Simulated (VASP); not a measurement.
The system is In2Ga3As3.

```
CELL_PARAMETERS angstrom
4.08000 0.00000 0.00000
0.00000 4.08000 0.00000
0.00000 0.00000 10.60000
ATOMIC_POSITIONS crystal
In 0.50000 0.00000 0.87500
In 0.00000 0.50000 0.12500
Ga 0.00000 0.50000 0.62500
Ga 0.50000 0.00000 0.37500
Ga 0.00000 0.00000 0.50000
As 0.50000 0.50000 0.75000
As 0.50000 0.50000 0.25000
As 0.00000 0.00000 0.00000
```

```yaml
Program: VASP 6.6.1
Task: relaxation of cell and atoms
Functional: PBE
Potentials_or_basis: VASP PAW PBE potentials, release 64 (In_d, Ga_d, As)
Cutoff: 600 eV
k_mesh: 4 × 4 × 2
Occupations: gaussian, width 0.2 eV
Spin: no spin polarisation
```

At the start: pressure 17.3 GPa; volume 22.06 Å³/atom.

**Question.** Where does the relaxation end?

**Answer.** Over 17 steps the energy falls by 279.4 meV/atom and the volume is 27.28 Å³/atom (+23.7 %); space group P-4m2 (No. 115, to 0.1 Å) before and after.

Step by step:
```tsv
step	energy change (eV)	largest force (eV/Å)	pressure (GPa)	volume (Å³)
1	0.0000	1.7877	17.31	176.45
2	-1.7696	0.2065	-3.56	244.54
3	-2.0479	0.4653	-0.15	220.80
4	-2.0478	0.4500	-0.32	221.75
5	-2.1154	0.3264	-0.36	221.36
6	-2.2051	0.2008	-0.22	220.27
7	-2.0882	0.6755	0.78	217.20
8	-2.2149	0.2840	-0.34	219.76
9	-2.2260	0.1472	0.38	216.89
10	-2.2261	0.1605	0.27	217.07
11	-2.2260	0.1486	0.43	216.95
12	-2.2301	0.1645	-0.47	218.81
13	-2.2305	0.1351	-0.18	218.29
14	-2.2304	0.1246	0.23	218.11
15	-2.2305	0.1317	-0.05	218.24
16	-2.2333	0.0826	0.02	218.24
17	-2.2351	0.0620	-0.01	218.24
```

Final structure:
```yaml
crystal:
  lattice:
    - [4.23918, 0.00000, 0.00000]
    - [0.00000, 4.23918, 0.00000]
    - [0.00000, 0.00000, 12.14428]
  atoms:
    - { symbol: In, position: [0.50000, 0.00000, 0.86964] }
    - { symbol: In, position: [0.00000, 0.50000, 0.13036] }
    - { symbol: Ga, position: [0.00000, 0.50000, 0.62106] }
    - { symbol: Ga, position: [0.50000, 0.00000, 0.37894] }
    - { symbol: Ga, position: [0.00000, 0.00000, 0.50000] }
    - { symbol: As, position: [0.50000, 0.50000, 0.73473] }
    - { symbol: As, position: [0.50000, 0.50000, 0.26527] }
    - { symbol: As, position: [0.00000, 0.00000, 0.00000] }
```

Caveat: the k points lie up to 0.37 Å⁻¹ apart in the final cell, too coarse for converged energies and pressures of a metal; the volume moved by over 15 % at a fixed basis, so the end points are rough; the relaxation stopped at a loose force limit of 0.08 eV/Å, so its end isn't a converged minimum.

Run time: the PBE cell relaxation behind this (8 atoms in its input) took 23 min (wall time) on one MPI rank of Intel Xeon 6975P-C (Granite Rapids). Command: `mpirun -np 1 vasp_std > vasp.out`. The host was shared, so the time is rough.
